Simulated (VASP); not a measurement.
Ta2SiO3:

```
CELL_PARAMETERS angstrom
3.24639 0.00000 0.00000
-1.62319 2.81146 0.00000
0.00000 0.00000 7.75351
ATOMIC_POSITIONS crystal
Ta 0.33333 0.66667 0.67558
Ta 0.66667 0.33333 0.32442
Si 0.00000 0.00000 0.00000
O 0.00000 0.00000 0.50000
O 0.33333 0.66667 0.17808
O 0.66667 0.33333 0.82191
```

The cell was generated, and may not be a known phase.

| Item | Value |
| --- | --- |
| Program | VASP 6.6.1 |
| Task | relaxation of cell and atoms |
| Functional | PBE |
| Potentials or basis | VASP PAW PBE potentials, release 64 (Ta_pv, Si, O) |
| Cutoff | 600 eV |
| k mesh | 4 × 4 × 2 |
| Occupations | gaussian, width 0.15 eV |
| Spin | no spin polarisation |

At the start: pressure -0.7 GPa; volume 11.79 Å³/atom.

Problem. Where does the relaxation end?

Solution. Over 23 steps the energy falls by 689.2 meV/atom and the volume is 11.91 Å³/atom (+1.0 %); space group P-3m1 (No. 164, to 0.1 Å) before and after.

The path:
| step | energy change (eV) | largest force (eV/Å) | pressure (GPa) | volume (Å³) |
| --- | --- | --- | --- | --- |
| 1 | 0.0000 | 1.6360 | -0.72 | 70.77 |
| 2 | -0.2742 | 1.8167 | 3.39 | 70.22 |
| 3 | -1.0259 | 1.8006 | 18.76 | 68.61 |
| 4 | -0.9238 | 0.9334 | 57.15 | 65.44 |
| 5 | -1.3526 | 0.7118 | 37.99 | 66.98 |
| 6 | -1.3693 | 0.7308 | 38.10 | 67.01 |
| 7 | -1.4188 | 0.7785 | 38.40 | 67.08 |
| 8 | -1.5146 | 0.7916 | 38.91 | 67.23 |
| 9 | -1.6840 | 0.7126 | 39.74 | 67.51 |
| 10 | -1.9723 | 1.1868 | 39.49 | 68.09 |
| 11 | -2.3186 | 1.8715 | 32.94 | 69.24 |
| 12 | -2.6807 | 1.7362 | 25.80 | 70.39 |
| 13 | -3.3878 | 1.0898 | 7.93 | 73.89 |
| 14 | -3.4136 | 0.8937 | -16.04 | 81.11 |
| 15 | -3.5972 | 0.8852 | -6.70 | 77.78 |
| 16 | -3.5989 | 0.8838 | -5.59 | 77.44 |
| 17 | -3.6598 | 0.8386 | -5.38 | 77.04 |
| 18 | -3.8250 | 0.6890 | -4.58 | 75.83 |
| 19 | -4.0594 | 0.3248 | -2.17 | 73.38 |
| 20 | -4.0219 | 0.5543 | 6.80 | 68.32 |
| 21 | -4.1329 | 0.1121 | 1.35 | 71.03 |
| 22 | -4.1329 | 0.1192 | 1.12 | 71.17 |
| 23 | -4.1351 | 0.0674 | -0.15 | 71.47 |

Final structure:
```
Ta Si O
1.0
     3.52522    0.00000    0.00000
    -1.76261    3.05293    0.00000
     0.00000    0.00000    6.64081
Ta Si O
2 1 3
Direct
  0.33333 0.66667 0.69737
  0.66667 0.33333 0.30263
  0.00000 0.00000 0.00000
  0.00000 0.00000 0.50000
  0.33333 0.66667 0.31865
  0.66667 0.33333 0.68135
```

Caveat: the k points lie up to 0.51 Å⁻¹ apart in the final cell; the relaxation stopped at a loose force limit of 0.08 eV/Å, so its end isn't a converged minimum.

The PBE cell relaxation behind this (6 atoms in its input) took 9.5 min (wall time) on one MPI rank of Intel Xeon 8481C. Launch command: `mpirun -np 1 vasp_std > vasp.out`. The host was shared, so the time is rough.
